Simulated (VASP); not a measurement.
# TePt in VASP: notebook, part 2 of 2

VASP 6.6.1. Earlier steps stand in the parts before.

**3. Single point, PBEsol (20.11 Å³/atom)**

This run uses another cell than the first one, of 20.11 Å³/atom.

Contents of INCAR:

```
PREC = Accurate ; ENCUT = 520
EDIFF = 1E-6 ; ISMEAR = 0
SIGMA = 0.1 ; LREAL = False
LASPH = True ; NELM = 80
ALGO = Normal ; ISIF = 2
LWAVE = False ; LCHARG = False
GGA = PS ; NBANDS = 24
```

Contents of KPOINTS:

```
regular mesh
0
Gamma
  12 12 8
```

Contents of POSCAR:

```
TePt
1.0
    4.1278361260      0.0000000000      0.0000000000
   -2.0639180630      3.5748109478      0.0000000000
    0.0000000000      0.0000000000      5.4524843385
Te Pt
2 2
Direct
    0.3333333333      0.6666666667      0.2500000000
    0.6666666667      0.3333333333      0.7500000000
    0.0000000000      0.0000000000      0.0000000000
    0.0000000000      0.0000000000      0.5000000000
```

Potentials or basis: VASP PAW PBE potentials, release 64 (Te, Pt).

Run with:

```
> cat potpaw_PBE.64/Te/POTCAR potpaw_PBE.64/Pt/POTCAR > POTCAR
> mpirun -np 1 vasp_std > vasp.out
```

OUTCAR:

```text
PREC = Accurate
   ENCUT = 520
   EDIFF = 1E-6
   ISMEAR = 0
   LREAL = False
   LASPH = True
   NELM = 80
   ISIF = 2
   GGA = PS

 ion  position               nearest neighbor table
   1  0.333  0.667  0.250-   3 2.75   4 2.75   3 2.75   4 2.75   3 2.75   4 2.75   2 3.62   2 3.62
                             2 3.62   2 3.62   2 3.62   2 3.62
   2  0.667  0.333  0.750-   3 2.75   4 2.75   3 2.75   4 2.75   3 2.75   4 2.75   1 3.62   1 3.62
                             1 3.62   1 3.62   1 3.62   1 3.62
   3  0.000  0.000  0.000-   4 2.73   4 2.73   1 2.75   2 2.75   2 2.75   1 2.75   2 2.75   1 2.75

   4  0.000  0.000  0.500-   3 2.73   3 2.73   1 2.75   2 2.75   2 2.75   1 2.75   2 2.75   1 2.75

  LATTYP: Found a hexagonal cell.
 ALAT       =     4.1278361260
 C/A-ratio  =     1.3209062017

  Lattice vectors:

 A1 = (   4.1278361260,   0.0000000000,   0.0000000000)
 A2 = (  -2.0639180630,   3.5748109478,   0.0000000000)
 A3 = (   0.0000000000,   0.0000000000,   5.4524843385)

Analysis of symmetry for initial positions (statically):
=====================================================================
 Subroutine PRICEL returns:
 Original cell was already a primitive cell.

 Routine SETGRP: Setting up the symmetry group for a
 hexagonal supercell.

 Subroutine GETGRP returns: Found 24 space group operations
 (whereof 12 operations were pure point group operations)
 out of a pool of 24 trial point group operations.

The static configuration has the point symmetry D_3d.
 The point group associated with its full space group is D_6h.

Analysis of symmetry for dynamics (positions and initial velocities):
=====================================================================
 Subroutine PRICEL returns:
 Original cell was already a primitive cell.

 Routine SETGRP: Setting up the symmetry group for a
 hexagonal supercell.

 Subroutine GETGRP returns: Found 24 space group operations
 (whereof 12 operations were pure point group operations)
 out of a pool of 24 trial point group operations.

The dynamic configuration has the point symmetry D_3d.
 The point group associated with its full space group is D_6h.

 Subroutine INISYM returns: Found 24 space group operations
 (whereof 12 operations are pure point group operations),
 and found     1 'primitive' translations

----------------------------------------------------------------------------------------

                                     Primitive cell

  volume of cell :      80.4581

  direct lattice vectors                    reciprocal lattice vectors
     4.127836126  0.000000000  0.000000000     0.242257679  0.139867536  0.000000000
    -2.063918063  3.574810948  0.000000000     0.000000000  0.279735073  0.000000000
     0.000000000  0.000000000  5.452484338     0.000000000  0.000000000  0.183402636

  length of vectors
     4.127836126  4.127836126  5.452484338     0.279735073  0.279735073  0.183402636

  position of ions in fractional coordinates (direct lattice)
     0.333333333  0.666666667  0.250000000
     0.666666667  0.333333333  0.750000000
     0.000000000  0.000000000  0.000000000
     0.000000000  0.000000000  0.500000000

  ion indices of the primitive-cell ions
   primitive index   ion index
                 1           1
                 2           2
[... 27 lines left out ...]
 Found     95 irreducible k-points:

 Following reciprocal coordinates:
            Coordinates               Weight
  0.000000  0.000000  0.000000      1.000000
  0.083333 -0.000000  0.000000      6.000000
  0.166667 -0.000000  0.000000      6.000000
  0.250000 -0.000000  0.000000      6.000000
  0.333333 -0.000000  0.000000      6.000000
  0.416667 -0.000000  0.000000      6.000000
[... 16 lines left out ...]
  0.250000 -0.000000  0.125000     12.000000
  0.333333 -0.000000  0.125000     12.000000
 [... further k-points ...]
   k-points           NKPTS =     95   k-points in BZ     NKDIM =     95   number of bands    NBANDS=     24
   number of dos      NEDOS =    301   number of ions     NIONS =      4
   total plane-waves  NPLWV =  43008
   dimension x,y,z NGX =    32 NGY =   32 NGZ =   42
   dimension x,y,z NGXF=    64 NGYF=   64 NGZF=   84
   ions per type =               2   2
   NGX,Y,Z   is equivalent  to a cutoff of  12.89, 12.89, 12.81 a.u.
   NGXF,Y,Z  is equivalent  to a cutoff of  25.78, 25.78, 25.61 a.u.
 SYSTEM =  unknown system
   PREC   = accura    normal or accurate (medium, high low for compatibility)
   ISTART =      0    job   : 0-new  1-cont  2-samecut
   ICHARG =      2    charge: 1-file 2-atom 10-const
   ISPIN  =      1    spin polarized calculation?
   LNONCOLLINEAR =      F non collinear calculations
   LSORBIT =      F    spin-orbit coupling
   LASPH  =      T    aspherical Exc in radial PAW
   ENCUT  =  520.0 eV  38.22 Ry    6.18 a.u.   7.68  7.68 10.14*2*pi/ulx,y,z
   NELM   =     80;   NELMIN=  2; NELMDL= -5     # of ELM steps
   EDIFF  = 0.1E-05   stopping-criterion for ELM
   LREAL  =      F    real-space projection
   EDIFFG = 0.1E-04   stopping-criterion for IOM
   NSW    =      0    number of steps for IOM
   IBRION =     -1    ionic relax: 0-MD 1-quasi-New 2-CG
   NFREE  =      0    steps in history (QN), initial steepest desc. (CG)
   ISIF   =      2    stress and relaxation
   ISYM   =      2    0-nonsym 1-usesym 2-fastsym
   POTIM  = 0.5000    time-step for ionic-motion
   TEBEG  =    0.0;   TEEND  =   0.0 temperature during run
   PSTRESS=    0.0 pullay stress
   NELECT =      32.0000    total number of electrons
   NUPDOWN=      -1.0000    fix difference up-down
   EMIN   =  10.00;   EMAX   =-10.00  energy-range for DOS
   EFERMI =   0.00;   METHOD = LEGACY
   ISMEAR =     0;   SIGMA  =   0.10  broadening in eV -4-tet -1-fermi 0-gaus
   EFERMI_NEDOS =   21; number of points for ismear=-14 and -15
   IALGO  =     38    algorithm
   IMIX   =      4    mixing-type and parameters
     AMIX     =   0.40;   BMIX     =  1.00
     AMIX_MAG =   1.60;   BMIX_MAG =  1.00
  volume/ion in A,a.u.               =      20.11       135.74
  Fermi-wavevector in a.u.,A,eV,Ry     =   1.203931  2.275099 19.720954  1.449449
  Thomas-Fermi vector in A             =   2.339670
   LORBIT       =      0    0 simple, 1 ext, 2 COOP (PROOUT), +10 PAW based schemes
   GGA     = PS    functional components
   LHFCALC =     F    Hartree Fock is set to
   AEXX    =    0.0000 exact exchange contribution
   IVDW    =     0    specifies the selected vdW correction
   LEPSILON=     F    determine dielectric tensor
   LRPA    =     F    only Hartree local field effects (RPA)
 non-spin polarized calculation
 Gauss-broadening in eV      SIGMA  =   0.10
  energy-cutoff  :      520.00
  volume of cell :       80.46
 maximum number of plane-waves:      2211
 NGX is ok and might be reduce to    32
   NGX = 15   NGY = 15   NGZ = 21

 number of electron      31.9999998 magnetization

 Free energy of the ion-electron system (eV)
  ---------------------------------------------------
  ext. energy  EPLUGINS =         0.00000000
  ---------------------------------------------------
  free energy    TOTEN  =       -21.69771455 eV

  energy without entropy =      -21.68592983  energy(sigma->0) =      -21.69182219

 E-fermi :  10.5637     XC(G=0): -11.6850

 val. band max:       10.5596865382   @ k =   0.1667  -0.0000   0.3750
 cond. band min:      10.5698851002   @ k =   0.1667   0.0833   0.0000
 fundamental gap:      0.0101985620
 Fermi energy:        10.5636518708

 k-point     1 :       0.0000    0.0000    0.0000
  band No.  band energies     occupation
      1      -4.1183      2.00000
      2      -1.0096      2.00000
      3       2.7150      2.00000
      4       3.8799      2.00000
      5       3.8799      2.00000
      6       4.4985      2.00000
[... 637 lines left out ...]
     23      17.0789      0.00000
     24      18.6522      0.00000

 [... further k-points ...]

------------------------ aborting loop because EDIFF is reached ----------------------------------------

  FORCE on cell =-STRESS in cart. coord.  units (eV):
  Direction    XX          YY          ZZ          XY          YZ          ZX
  --------------------------------------------------------------------------------------
  -------------------------------------------------------------------------------------
  Total        4.9151203      4.9151203      4.9087448      0.0000000      0.0000000      0.0000000
  in kB       97.8756767     97.8756767     97.7487200      0.0000000      0.0000000      0.0000000
  external PRESSURE =      97.8333578 kB  Pullay stress =       0.0000000 kB

 VOLUME and BASIS-vectors are now :
 -----------------------------------------------------------------------------
  energy-cutoff  :      520.00
  volume of cell :       80.46
      direct lattice vectors                 reciprocal lattice vectors
     4.127836126  0.000000000  0.000000000     0.242257679  0.139867536  0.000000000
    -2.063918063  3.574810948  0.000000000     0.000000000  0.279735073  0.000000000
     0.000000000  0.000000000  5.452484338     0.000000000  0.000000000  0.183402636

 POSITION                                       TOTAL-FORCE (eV/Angst)
 -----------------------------------------------------------------------------------
     -0.00000      2.38321      1.36312         0.000000     -0.000000      0.000000
      2.06392      1.19160      4.08936        -0.000000      0.000000      0.000000
      0.00000      0.00000      0.00000        -0.000000      0.000000      0.000000
      0.00000      0.00000      2.72624         0.000000      0.000000      0.000000
 -----------------------------------------------------------------------------------
    total drift:                               -0.000000      0.000000      0.000000

  FREE ENERGIE OF THE ION-ELECTRON SYSTEM (eV)
  ---------------------------------------------------
  free  energy   TOTEN  =       -21.6977145471 eV

  energy  without entropy=      -21.6859298257  energy(sigma->0) =      -21.69182219
```

stdout:

```text
POSCAR found type information on POSCAR TePt
 POSCAR found :  2 types and       4 ions
 scaLAPACK will be used
 -----------------------------------------------------------------------------
|                                                                             |
|                                                                             |
|     You enforced a specific xc type in the INCAR file but a different       |
|     I HOPE YOU KNOW WHAT YOU ARE DOING!                                     |
|                                                                             |
 -----------------------------------------------------------------------------

 LDA part: xc-table for (Slater+PW92), standard interpolation
 POSCAR, INCAR and KPOINTS ok, starting setup
 FFT: planning ... GRIDC
 FFT: planning ... GRID_SOFT
 FFT: planning ... GRID
 WAVECAR not read
 entering main loop
```

It took 1.9 min on 1 thread of Intel Xeon Platinum 8488C (Sapphire Rapids), shared host; peak memory 0.32 GiB.

Results:

| Quantity | Value |
| --- | --- |
| Free energy | -21.6977 eV |
| Pressure | 9.8 GPa |
| Band gap on the k mesh | zero (bands 16 and 17 overlap by 1.46 eV) |

Levels at points of the mesh, in eV from the Fermi level:
| k point | band 14 | band 15 | band 16 | band 17 | band 18 | band 19 |
| --- | --- | --- | --- | --- | --- | --- |
| (0.00, 0.00, 0.00) | -1.77 | 0.23 | 0.66 | 1.48 | 2.07 | 2.42 |
| (0.50, 0.00, 0.00) | -2.32 | -2.12 | -1.56 | 1.49 | 2.77 | 3.38 |
| (0.00, 0.00, 0.50) | -2.68 | 1.06 | 1.06 | 1.06 | 1.06 | 4.28 |
| (0.50, 0.00, 0.50) | -3.26 | -0.54 | -0.54 | 0.55 | 0.55 | 2.64 |

Caveat: the cell stands under pressure; the PAW data sets were made with another functional, which shifts forces and pressure a little; spin-orbit coupling is left out, which moves the levels of the heavy elements.

**4. Single point, PBEsol (20.76 Å³/atom)**

This run uses another cell than the first one, of 20.76 Å³/atom.

Contents of INCAR:

```
SYSTEM = TePt
  PREC = Accurate
  ENCUT = 520
  EDIFF = 1E-6
  ISMEAR = 0
  SIGMA = 0.1
  LREAL = .False.
  LASPH = .True.
  NELM = 80
  ALGO = Normal
  ISIF = 2
  LWAVE = .False.
  LCHARG = .False.
  GGA = PS
  NBANDS = 24
```

Contents of KPOINTS:

```
Automatic mesh
0
Gamma
  12 12 8
  0 0 0
```

Contents of POSCAR:

```
TePt
1.0
    4.1759803763      0.0000000000      0.0000000000
   -2.0879901881      3.6165050916      0.0000000000
    0.0000000000      0.0000000000      5.4975134974
Te Pt
2 2
Direct
    0.3333333333      0.6666666667      0.2500000000
    0.6666666667      0.3333333333      0.7500000000
    0.0000000000      0.0000000000      0.0000000000
    0.0000000000      0.0000000000      0.5000000000
```

Run with:

```
> cat potpaw_PBE.64/Te/POTCAR potpaw_PBE.64/Pt/POTCAR > POTCAR
> mpirun -np 1 vasp_std > vasp.out
```

Run time: 2 min. Hardware: 1 thread of Intel Xeon Platinum 8488C (Sapphire Rapids), shared host; peak memory 0.31 GiB.

Results (log left out):

```
Free energy            : -21.8108 eV
Pressure               : 4.4 GPa
Band gap on the k mesh : zero (bands 16 and 17 overlap by 1.43 eV)
```

Levels at points of the mesh, in eV from the Fermi level:
| k point | band 14 | band 15 | band 16 | band 17 | band 18 | band 19 |
| --- | --- | --- | --- | --- | --- | --- |
| (0.00, 0.00, 0.00) | -1.71 | 0.24 | 0.65 | 1.56 | 1.82 | 2.31 |
| (0.50, 0.00, 0.00) | -2.18 | -1.99 | -1.58 | 1.44 | 2.66 | 3.41 |
| (0.00, 0.00, 0.50) | -2.63 | 1.03 | 1.03 | 1.03 | 1.03 | 4.14 |
| (0.50, 0.00, 0.50) | -3.09 | -0.49 | -0.49 | 0.49 | 0.49 | 2.62 |

Caveat: the cell stands under pressure; the PAW data sets were made with another functional, which shifts forces and pressure a little; spin-orbit coupling is left out, which moves the levels of the heavy elements.

**5. Single point, PBEsol (22.04 Å³/atom)**

This run uses another cell than the first one, of 22.04 Å³/atom.

Contents of INCAR:

```
PREC     = Accurate       # precision mode
ENCUT    = 520            # plane-wave cutoff, eV
EDIFF    = 1E-7           # SCF threshold, eV
ISMEAR   = 0              # smearing method
SIGMA    = 0.1            # smearing width, eV
LREAL    = F              # projectors in reciprocal space
LASPH    = T              # aspherical terms in the spheres
NELM     = 100            # most SCF steps
ALGO     = Normal         # electronic algorithm
ISIF     = 2              # what is computed and relaxed
LWAVE    = F              # write WAVECAR
LCHARG   = F              # write CHGCAR
GGA      = PS             # functional
NBANDS   = 24             # bands
```

Contents of KPOINTS:

```
Automatic mesh
0
Gamma
  12 12 8
```

Contents of POSCAR:

```
TePt
1.0
    4.2712103112      0.0000000000      0.0000000000
   -2.1356051556      3.6989766344      0.0000000000
    0.0000000000      0.0000000000      5.5801616556
Te Pt
2 2
Direct
    0.3333333333      0.6666666667      0.2500000000
    0.6666666667      0.3333333333      0.7500000000
    0.0000000000      0.0000000000      0.0000000000
    0.0000000000      0.0000000000      0.5000000000
```

Run with:

```
> cat potpaw_PBE.64/Te/POTCAR potpaw_PBE.64/Pt/POTCAR > POTCAR
> mpirun -np 1 vasp_std > vasp.out
```

Wall time 1.9 min (1 thread of Intel Xeon Platinum 8488C (Sapphire Rapids), shared host); peak memory 0.33 GiB.

It converged, with:

| Property | Result |
| --- | --- |
| Free energy | -21.8120 eV |
| Pressure | -3.9 GPa |
| Band gap on the k mesh | zero (bands 16 and 17 overlap by 1.38 eV) |

Stress tensor (GPa, compression positive):
```
-3.93  0.00  0.00
 0.00 -3.93  0.00
 0.00  0.00 -3.79
```

Levels at points of the mesh, in eV from the Fermi level:
| k point | band 12 | band 13 | band 14 | band 15 | band 16 | band 17 | band 18 | band 19 | band 20 | band 21 |
| --- | --- | --- | --- | --- | --- | --- | --- | --- | --- | --- |
| (0.00, 0.00, 0.00) | -1.78 | -1.59 | -1.59 | 0.24 | 0.64 | 1.38 | 1.71 | 2.11 | 2.11 | 4.58 |
| (0.50, 0.00, 0.00) | -2.73 | -2.44 | -1.93 | -1.77 | -1.61 | 1.36 | 2.44 | 3.46 | 3.56 | 4.07 |
| (0.00, 0.00, 0.50) | -3.20 | -2.52 | -2.52 | 0.95 | 0.95 | 0.95 | 0.95 | 3.82 | 3.82 | 5.52 |
| (0.50, 0.00, 0.50) | -2.81 | -2.80 | -2.80 | -0.40 | -0.40 | 0.37 | 0.37 | 2.57 | 2.57 | 6.85 |

Caveat: the cell stands under tension; the PAW data sets were made with another functional, which shifts forces and pressure a little; spin-orbit coupling is left out, which moves the levels of the heavy elements.

**6. Summary**

```tsv
cell	k mesh	gap on the mesh (eV)	pressure (GPa)
a = 4.223, b = 4.223, c = 5.544 Å, angles 90.9, 88.3, 120.0°, 4 atoms	12 × 12 × 10	none	-0.1
a = 4.128, b = 4.128, c = 5.452 Å, angles 90.0, 90.0, 120.0°, 4 atoms	12 × 12 × 8	none	9.8
a = 4.176, b = 4.176, c = 5.498 Å, angles 90.0, 90.0, 120.0°, 4 atoms	12 × 12 × 8	none	4.4
a = 4.271, b = 4.271, c = 5.580 Å, angles 90.0, 90.0, 120.0°, 4 atoms	12 × 12 × 8	none	-3.9
```

Alike in all rows: task single point; level PBEsol; potentials or basis VASP PAW PBE potentials, release 64 (Te, Pt); no spin polarisation; cutoff (eV) 520; smearing gaussian 0.1 eV.

Caveats: the PAW data sets were made with another functional, which shifts forces and pressure a little; spin-orbit coupling is left out, which moves the levels of the heavy elements; the cell stands under pressure (at least some runs); the cell stands under tension (at least some runs).

Total energies depend on the potentials used, so only differences within one code and one set of settings carry meaning.
